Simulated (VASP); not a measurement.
# Co (P6_3/mmc) in VASP: single point with PBE

Aim: the single point of Co with PBE.

Everything below comes from runs of VASP 6.6.1. Logs are shortened: lines on timing, memory, paths and dates and some standing lists are left out, and cuts for length are marked.

**1. The cell of the first run**

The structure is hexagonal, space group P6_3/mmc (No. 194). Conventional cell: a = 2.505 Å, b = 2.505 Å, c = 4.066 Å, α = 90.00°, β = 90.00°, γ = 120.00°. Co (site symmetry -6m2) has 12 Co at 2.49 to 2.50 Å within 3.3 Å.

**2. Single point, PBE, non-collinear spin, typed start**

Input file INCAR:

```
  PREC = Accurate
  ENCUT = 600
  EDIFF = 1E-6
  ISMEAR = 0
  SIGMA = 0.1
  LREAL = F
  LASPH = T
  NELM = 200
  ALGO = Normal
  ISIF = 2
  LWAVE = F
  LCHARG = T
  LNONCOLLINEAR = T
  MAGMOM = 1.78 0 0.271 -1.78 0 0.271
  LORBIT = 11
  LMAXMIX = 4
  GGA = PE
  LVHAR = T
  NBANDS = 30
  GGA_COMPAT = F
```

Input file KPOINTS:

```
Automatic mesh
0
Gamma
  4 4 2
```

Input file POSCAR:

```
Co
1.0
    2.5049465342      0.0000000000      0.0000000000
   -1.2524732671      2.1693473335      0.0000000000
    0.0000000000      0.0000000000      4.0656671112
Co
2
Direct
    0.3333333330      0.6666666670      0.2500000000
    0.6666666670      0.3333333330      0.7500000000
```

Potentials or basis: VASP PAW PBE potentials, release 64 (Co).

On the command line:

```console
> cat potpaw_PBE.64/Co/POTCAR > POTCAR
> mpirun -np 1 vasp_ncl > vasp.out
```

OUTCAR:

```text
PREC = Accurate
   ENCUT = 600
   EDIFF = 1E-6
   ISMEAR = 0
   LREAL = F
   LASPH = T
   NELM = 200
   ISIF = 2
   LNONCOLLINEAR = T
   LORBIT = 11
   GGA = PE

 ion  position               nearest neighbor table
   1  0.333  0.667  0.250-   2 2.49   2 2.49   2 2.49   2 2.49   2 2.49   2 2.49
   2  0.667  0.333  0.750-   1 2.49   1 2.49   1 2.49   1 2.49   1 2.49   1 2.49

  LATTYP: Found a hexagonal cell.
 ALAT       =     2.5049465342
 C/A-ratio  =     1.6230554448

  Lattice vectors:

 A1 = (   2.5049465342,   0.0000000000,   0.0000000000)
 A2 = (  -1.2524732671,   2.1693473335,   0.0000000000)
 A3 = (   0.0000000000,   0.0000000000,   4.0656671112)

Analysis of symmetry for initial positions (statically):
=====================================================================
 Subroutine PRICEL returns:
 Original cell was already a primitive cell.

 Routine SETGRP: Setting up the symmetry group for a
 hexagonal supercell.

 Subroutine GETGRP returns: Found 24 space group operations
 (whereof 12 operations were pure point group operations)
 out of a pool of 24 trial point group operations.

The static configuration has the point symmetry D_3d.
 The point group associated with its full space group is D_6h.

Analysis of symmetry for dynamics (positions and initial velocities):
=====================================================================
 Subroutine PRICEL returns:
 Original cell was already a primitive cell.

 Routine SETGRP: Setting up the symmetry group for a
 hexagonal supercell.

 Subroutine GETGRP returns: Found 24 space group operations
 (whereof 12 operations were pure point group operations)
 out of a pool of 24 trial point group operations.

The dynamic configuration has the point symmetry D_3d.
 The point group associated with its full space group is D_6h.

Analysis of structural, dynamic, and magnetic symmetry:
=====================================================================
 Subroutine PRICEL returns:
 Original cell was already a primitive cell.

 Routine SETGRP: Setting up the symmetry group for a
 hexagonal supercell.

 Subroutine GETGRP returns: Found  2 space group operations
 (whereof  1 operations were pure point group operations)
 out of a pool of 24 trial point group operations.

The overall configuration has the point symmetry C_1 .
 The point group associated with its full space group is C_2 .

 Subroutine INISYM returns: Found  2 space group operations
 (whereof  1 operations are pure point group operations),
 and found     1 'primitive' translations

----------------------------------------------------------------------------------------

                                     Primitive cell

  volume of cell :      22.0932

  direct lattice vectors                    reciprocal lattice vectors
     2.504946534  0.000000000  0.000000000     0.399210117  0.230484069  0.000000000
    -1.252473267  2.169347334  0.000000000     0.000000000  0.460968138  0.000000000
     0.000000000  0.000000000  4.065667111     0.000000000  0.000000000  0.245962095

  length of vectors
     2.504946534  2.504946534  4.065667111     0.460968138  0.460968138  0.245962095

  position of ions in fractional coordinates (direct lattice)
     0.333333333  0.666666667  0.250000000
     0.666666667  0.333333333  0.750000000

  ion indices of the primitive-cell ions
   primitive index   ion index
                 1           1
                 2           2

----------------------------------------------------------------------------------------

 KPOINTS: Automatic mesh

Automatic generation of k-mesh.
 Grid dimensions read from file:
 generate k-points for:    4    4    2

 Generating k-lattice:

  Cartesian coordinates                     Fractional coordinates (reciprocal lattice)
     0.099802529  0.057621017  0.000000000     0.250000000  0.000000000  0.000000000
     0.000000000  0.115242034  0.000000000     0.000000000  0.250000000  0.000000000
     0.000000000  0.000000000  0.122981047     0.000000000  0.000000000  0.500000000

  Length of vectors
     0.115242034  0.115242034  0.122981047

  Shift w.r.t. Gamma in fractional coordinates (k-lattice)
     0.000000000  0.000000000  0.000000000

 Subroutine IBZKPT returns following result:
 ===========================================

 Found     20 irreducible k-points:

 Following reciprocal coordinates:
            Coordinates               Weight
  0.000000  0.000000  0.000000      1.000000
  0.250000  0.000000  0.000000      2.000000
  0.000000  0.250000  0.000000      2.000000
 -0.250000  0.250000  0.000000      2.000000
  0.500000  0.000000  0.000000      1.000000
  0.000000  0.500000  0.000000      1.000000
[... 12 lines left out ...]
 -0.250000  0.500000  0.500000      2.000000
  0.500000  0.250000  0.500000      2.000000
   k-points           NKPTS =     20   k-points in BZ     NKDIM =     20   number of bands    NBANDS=     30
   number of dos      NEDOS =    301   number of ions     NIONS =      2
   total plane-waves  NPLWV =  12800
   dimension x,y,z NGX =    20 NGY =   20 NGZ =   32
   dimension x,y,z NGXF=    40 NGYF=   40 NGZF=   64
   ions per type =               2
   NGX,Y,Z   is equivalent  to a cutoff of  13.27, 13.27, 13.08 a.u.
   NGXF,Y,Z  is equivalent  to a cutoff of  26.55, 26.55, 26.17 a.u.
 SYSTEM =  unknown system
   PREC   = accura    normal or accurate (medium, high low for compatibility)
   ISTART =      0    job   : 0-new  1-cont  2-samecut
   ICHARG =      2    charge: 1-file 2-atom 10-const
   ISPIN  =      1    spin polarized calculation?
   LNONCOLLINEAR =      T non collinear calculations
   LSORBIT =      F    spin-orbit coupling
   LASPH  =      T    aspherical Exc in radial PAW
   ENCUT  =  600.0 eV  44.10 Ry    6.64 a.u.   5.00  5.00  8.12*2*pi/ulx,y,z
   NELM   =    200;   NELMIN=  2; NELMDL= -5     # of ELM steps
   EDIFF  = 0.1E-05   stopping-criterion for ELM
   LREAL  =      F    real-space projection
[... 7 lines left out ...]
   TEBEG  =    0.0;   TEEND  =   0.0 temperature during run
   PSTRESS=    0.0 pullay stress
   NELECT =      18.0000    total number of electrons
   NUPDOWN=      -1.0000    fix difference up-down
   EMIN   =  10.00;   EMAX   =-10.00  energy-range for DOS
   EFERMI =   0.00;   METHOD = LEGACY
   ISMEAR =     0;   SIGMA  =   0.10  broadening in eV -4-tet -1-fermi 0-gaus
   EFERMI_NEDOS =   21; number of points for ismear=-14 and -15
   IALGO  =     38    algorithm
   IMIX   =      4    mixing-type and parameters
     AMIX     =   0.40;   BMIX     =  1.00
     AMIX_MAG =   1.60;   BMIX_MAG =  1.00
  volume/ion in A,a.u.               =      11.05        74.55
  Fermi-wavevector in a.u.,A,eV,Ry     =   1.529018  2.889425 31.808999  2.337895
  Thomas-Fermi vector in A             =   2.636697
   LORBIT       =     11    0 simple, 1 ext, 2 COOP (PROOUT), +10 PAW based schemes
   GGA     = PE    functional components
   LHFCALC =     F    Hartree Fock is set to
   AEXX    =    0.0000 exact exchange contribution
   IVDW    =     0    specifies the selected vdW correction
   LEPSILON=     F    determine dielectric tensor
   LRPA    =     F    only Hartree local field effects (RPA)
 Gauss-broadening in eV      SIGMA  =   0.10
  energy-cutoff  :      600.00
  volume of cell :       22.09
 maximum number of plane-waves:      1498
   NGX =  9   NGY =  9   NGZ = 17

 number of electron      17.9999997 magnetization      -0.0000000     -0.0000000     -0.0832387

 number of electron      17.9999997 magnetization       0.0000000      0.0000000      0.5265964

 number of electron      17.9999997 magnetization      -0.0000000      0.0000000      0.5266465

 number of electron      17.9999997 magnetization      -0.0000000     -0.0000000      0.5266715

 Free energy of the ion-electron system (eV)
  ---------------------------------------------------
  ext. energy  EPLUGINS =         0.00000000
  ---------------------------------------------------
  free energy    TOTEN  =       -13.72157187 eV

  energy without entropy =      -13.69393522  energy(sigma->0) =      -13.70775354

 E-fermi :   9.9419     XC(G=0): -13.3108

 val. band max:        9.9299398662   @ k =   0.0000   0.2500   0.0000
 cond. band min:       9.9978819857   @ k =   0.5000   0.5000   0.0000
 fundamental gap:      0.0679421195
 Fermi energy:         9.9418594203

 k-point     1 :       0.0000    0.0000    0.0000
  band No.  band energies     occupation
      1       1.1765      1.00000
      2       1.1981      1.00000
      3       5.3647      1.00000
      4       5.4434      1.00000
      5       8.0758      1.00000
      6       8.0878      1.00000
[... 22 lines left out ...]
     29      34.4128      0.00000
     30      34.4143      0.00000

 k-point     2 :       0.2500    0.0000    0.0000
  band No.  band energies     occupation
      1       3.1925      1.00000
      2       3.2095      1.00000
      3       6.2278      1.00000
      4       6.3404      1.00000
      5       6.9483      1.00000
      6       7.2286      1.00000
[... 22 lines left out ...]
     29      27.8765      0.00000
     30      27.9049      0.00000

 k-point     3 :       0.0000    0.2500    0.0000
  band No.  band energies     occupation
      1       3.1925      1.00000
      2       3.2095      1.00000
      3       6.2279      1.00000
      4       6.3403      1.00000
      5       6.9484      1.00000
      6       7.2285      1.00000
[... 22 lines left out ...]
     29      27.8764      0.00000
     30      27.9050      0.00000

 k-point     4 :      -0.2500    0.2500    0.0000
  band No.  band energies     occupation
      1       3.1924      1.00000
      2       3.2095      1.00000
      3       6.2278      1.00000
      4       6.3404      1.00000
      5       6.9482      1.00000
      6       7.2287      1.00000
[... 22 lines left out ...]
     29      27.8768      0.00000
     30      27.9047      0.00000

 k-point     5 :       0.5000    0.0000    0.0000
  band No.  band energies     occupation
      1       5.7190      1.00000
      2       5.8154      1.00000
      3       5.8353      1.00000
      4       5.9765      1.00000
      5       6.0469      1.00000
      6       6.3495      1.00000
[... 22 lines left out ...]
     29      22.7015      0.00000
     30      22.8273      0.00000
[... 394 lines left out ...]
     29      28.2364      0.00000
     30      28.2364      0.00000

 k-point    18 :       0.2500    0.2500    0.5000
  band No.  band energies     occupation
      1       6.0845      1.00000
      2       6.0845      1.00000
      3       6.2898      1.00000
      4       6.2898      1.00000
      5       7.2218      1.00000
      6       7.2218      1.00000
[... 22 lines left out ...]
     29      21.5185      0.00000
     30      21.5185      0.00000

 k-point    19 :      -0.2500    0.5000    0.5000
  band No.  band energies     occupation
      1       6.0844      1.00000
      2       6.0844      1.00000
      3       6.2898      1.00000
      4       6.2898      1.00000
      5       7.2218      1.00000
      6       7.2218      1.00000
[... 22 lines left out ...]
     29      21.5184      0.00000
     30      21.5184      0.00000

 k-point    20 :       0.5000    0.2500    0.5000
  band No.  band energies     occupation
      1       6.0844      1.00000
      2       6.0844      1.00000
      3       6.2898      1.00000
      4       6.2898      1.00000
      5       7.2219      1.00000
      6       7.2219      1.00000
[... 22 lines left out ...]
     29      21.5184      0.00000
     30      21.5184      0.00000

------------------------ aborting loop because EDIFF is reached ----------------------------------------

  FORCE on cell =-STRESS in cart. coord.  units (eV):
  Direction    XX          YY          ZZ          XY          YZ          ZX
  --------------------------------------------------------------------------------------
  -------------------------------------------------------------------------------------
  Total       -2.6458725     -2.6458229     -1.3849072      0.0000191      0.0000000      0.0000000
  in kB     -191.8757633   -191.8721706   -100.4319451      0.0013853      0.0000000      0.0000000
  external PRESSURE =    -161.3932930 kB  Pullay stress =       0.0000000 kB

 VOLUME and BASIS-vectors are now :
 -----------------------------------------------------------------------------
  energy-cutoff  :      600.00
  volume of cell :       22.09
      direct lattice vectors                 reciprocal lattice vectors
     2.504946534  0.000000000  0.000000000     0.399210117  0.230484069  0.000000000
    -1.252473267  2.169347334  0.000000000     0.000000000  0.460968138  0.000000000
     0.000000000  0.000000000  4.065667111     0.000000000  0.000000000  0.245962095

 POSITION                                       TOTAL-FORCE (eV/Angst)
 -----------------------------------------------------------------------------------
     -0.00000      1.44623      1.01642         0.000076     -0.000133      0.000000
      1.25247      0.72312      3.04925        -0.000076      0.000133      0.000000
 -----------------------------------------------------------------------------------
    total drift:                               -0.000000      0.000000     -0.000311

  FREE ENERGIE OF THE ION-ELECTRON SYSTEM (eV)
  ---------------------------------------------------
  free  energy   TOTEN  =       -13.7215718690 eV

  energy  without entropy=      -13.6939352178  energy(sigma->0) =      -13.70775354

 total charge

# of ion       s       p       d       tot
------------------------------------------
    1        0.471   0.491   7.277   8.240
    2        0.471   0.491   7.277   8.240
--------------------------------------------------
tot          0.942   0.982  14.555  16.479

 magnetization (x)

# of ion       s       p       d       tot
------------------------------------------
    1        0.000   0.000   0.000   0.000
    2       -0.000  -0.000  -0.000  -0.000
--------------------------------------------------
tot          0.000   0.000   0.000   0.000

 magnetization (y)

# of ion       s       p       d       tot
------------------------------------------
    1        0.000   0.000   0.000   0.000
    2       -0.000  -0.000  -0.000  -0.000
--------------------------------------------------
tot          0.000   0.000   0.000   0.000

 magnetization (z)

# of ion       s       p       d       tot
------------------------------------------
    1       -0.004  -0.013   0.288   0.271
    2       -0.004  -0.013   0.288   0.271
--------------------------------------------------
tot         -0.008  -0.027   0.576   0.542
```

Run time: 7.3 min. Hardware: 1 thread of Intel Xeon (Emerald Rapids), shared host; peak memory 0.21 GiB.

What came out:

```
Free energy                                           : -13.7216 eV
Pressure                                              : -16.1 GPa
Band gap on the k mesh                                : zero (bands 18 and 19 overlap by 1.04 eV)
Net moment                                            : 0.53 μB per cell
Valence electrons inside the program's atomic spheres : Co 8.24
```

Moments on the atoms (μB; x, y, z):
```
Co  0.00 0.00 0.27
Co  0.00 0.00 0.27
```

Caveat: the k points lie up to 0.77 Å⁻¹ apart, too coarse for converged energies and pressures of a metal.

The gap in the log of VASP goes by the Fermi energy; the results here count the filled bands.